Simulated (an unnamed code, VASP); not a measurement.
# One calculation of AlGeIr3, two programs

```
CELL_PARAMETERS angstrom
5.14813 0.00000 0.00000
-2.57407 4.45841 0.00000
0.00000 0.00000 5.04958
ATOMIC_POSITIONS crystal
Al 0.00000 0.00000 0.00000
Ge 0.00000 0.00000 0.50000
Ir 0.50000 0.00000 0.50000
Ir 0.00000 0.50000 0.50000
Ir 0.50000 0.50000 0.50000
```

Alike in both runs: functional PBE; k mesh 6 × 6 × 4; occupations gaussian, width 0.1 eV; no spin polarisation.

The unnamed code relaxed the structure, and its values are those at the end. VASP's run is a single point on that final structure, the one shown.

|  | VASP | unnamed code |
| --- | --- | --- |
| version | VASP 6.6.1 | unnamed code |
| potentials or method | VASP PAW PBE potentials, release 64 (Al, Ge_d, Ir) | scalar-relativistic, plane waves, PAW |
| plane-wave cutoff (eV) | 520 | 420 |
| valence electrons in the cell | 44 | 68 |

|  | VASP | unnamed code | unnamed code less VASP |
| --- | --- | --- | --- |
| gap on the k mesh at the Fermi level (eV) | none | none | - |
| pressure (GPa) | 0.0 | -0.2 | -0.14 |

A gap of «none» marks a metal or a gap that the smearing closes. With one functional, cell and mesh, what is left measures potentials, basis and numerics. VASP's potentials hold 44 valence electrons a cell and the unnamed code's 68, so a difference there can come from the potentials and not from the codes.

Neither program's run includes spin-orbit coupling.

Time and hardware:

|  | unnamed code | VASP |
| --- | --- | --- |
| wall time | 27 s | not given |
| run on | 1 thread | 1 core |
| processor | Intel Xeon Gold 6455B (Sapphire Rapids) | AMD EPYC 7R13 (Zen 3) |
| launch command | `dft run input.yaml --threads 1 --pin off --max-ram 2560MiB --backend cpu --events-out ev --progress --plain --runs-dir out` | `mpirun -np 1 vasp_std > vasp.out` |

Each time is that of a single run on a shared host, so it is rough. The unnamed code's time covers its whole relaxation, of 10 steps. The unnamed code was a development build.
